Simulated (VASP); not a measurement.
Crystal: V.

```xyz
3
Lattice="4.3781 0.0000 0.0000 -2.1890 3.7915 0.0000 0.0000 0.0000 2.7137" Properties=species:S:1:pos:R:3 pbc="T T T"
V     0.0000    0.0000    0.0000
V     0.0000    2.5277    1.3569
V     2.1890    1.2638    1.3569
```

This isn't the form of V at room conditions, which is bcc.

| Property | Result |
| --- | --- |
| Program | VASP 6.6.1 |
| Task | relaxation of cell and atoms |
| Functional | PBEsol |
| Potentials or basis | VASP PAW PBE potentials, release 64 (V_sv) |
| Cutoff | 600 eV |
| k mesh | 6 × 6 × 8 |
| Occupations | gaussian, width 0.1 eV |
| Spin | collinear spin, ferromagnetic start |
| Starting moments | [0.39, 0.17, 0.17] μB |

At the start: pressure -18.2 GPa; volume 15.02 Å³/atom.

Q: Where does the relaxation end?

A: Over 7 steps the energy falls by 260.7 meV/atom and the volume is 13.13 Å³/atom (-12.5 %); space group P6/mmm (No. 191, to 0.1 Å) before and after; moment 0.00 μB per cell.

Step by step:
| step | energy change (eV) | largest force (eV/Å) | pressure (GPa) | volume (Å³) |
| --- | --- | --- | --- | --- |
| 1 | 0.0000 | 0.0000 | -18.21 | 45.05 |
| 2 | -0.3244 | 0.0000 | 32.06 | 34.66 |
| 3 | -0.6175 | 0.0000 | 6.17 | 38.35 |
| 4 | -0.7674 | 0.0000 | 3.47 | 38.73 |
| 5 | -0.7739 | 0.0000 | 3.68 | 38.69 |
| 6 | -0.7726 | 0.0000 | -3.64 | 40.19 |
| 7 | -0.7821 | 0.0000 | 0.01 | 39.40 |

Final structure:
```xyz
3
Lattice="4.4035 0.0000 0.0000 -2.2017 3.8135 0.0000 0.0000 0.0000 2.3462" Properties=species:S:1:pos:R:3 pbc="T T T"
V     0.0000    0.0000    0.0000
V     0.0000    2.5424    1.1731
V     2.2017    1.2712    1.1731
```

Caveat: the PAW data sets were made with another functional, which shifts forces and pressure a little.

Run time: the PBEsol cell relaxation behind this (3 atoms in its input) took 6.1 min of wall time on one MPI rank of Intel Xeon Platinum 8488C (Sapphire Rapids). Launch command: `mpirun -np 1 vasp_std > vasp.out`. The host was shared with other jobs, which can slow a run.
